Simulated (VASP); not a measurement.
Wanted: the native input for a VASP 6.6.1 run.

```yaml
Task: single point
Functional: PBE
Potentials_or_basis: VASP PAW PBE potentials, release 64 (Ru_pv, Ca_sv)
Cutoff: 500 eV
k_mesh: 8 × 8 × 8
Occupations: gaussian, width 0.0399 eV
Spin: no spin polarisation
Dipole_correction: no
Further_INCAR_settings: ALGO = Normal; EDIFF = 1e-06; NBANDS = 34
```

The structure of CaRu3 lies in POSCAR:

```
CaRu3
1.0
    4.0916940000      0.0000000000      0.0000000000
    0.0000000000      4.0916940000      0.0000000000
    0.0000000000      0.0000000000      4.0916940000
Ru Ca
3 1
Direct
    0.0000000000      0.5000000000      0.5000000000
    0.5000000000      0.0000000000      0.5000000000
    0.5000000000      0.5000000000      0.0000000000
    0.0000000000      0.0000000000      0.0000000000
```

The input as run:

INCAR

```
SYSTEM = CaRu3
PREC     = Accurate       ! precision mode
ENCUT    = 500            ! plane-wave cutoff, eV
EDIFF    = 1E-6           ! SCF threshold, eV
ISMEAR   = 0              ! smearing method
SIGMA    = 0.0399         ! smearing width, eV
LREAL    = .False.        ! projectors in reciprocal space
LASPH    = .True.         ! aspherical terms in the spheres
NELM     = 120            ! most SCF steps
ALGO     = Normal         ! electronic algorithm
ISIF     = 2              ! what is computed and relaxed
LWAVE    = .False.        ! write WAVECAR
LCHARG   = .False.        ! write CHGCAR
GGA      = PE             ! functional
NBANDS   = 34             ! bands
GGA_COMPAT= .False.
```

KPOINTS

```
regular mesh
0
Gamma
  8 8 8
  0 0 0
```

Potentials or basis: VASP PAW PBE potentials, release 64 (Ru_pv, Ca_sv).

Run with:

```console
$ cat potpaw_PBE.64/Ru_pv/POTCAR potpaw_PBE.64/Ca_sv/POTCAR > POTCAR
$ mpirun -np 1 vasp_std > vasp.out
```

Results of the run:

```
Pressure               : -7.3 GPa
Band gap on the k mesh : zero (bands 26 and 27 overlap by 2.08 eV)
```

Caveat: the cell stands under tension.

It took 58 s on 1 thread of Intel Xeon 8481C (shared host), peak memory 0.21 GiB.
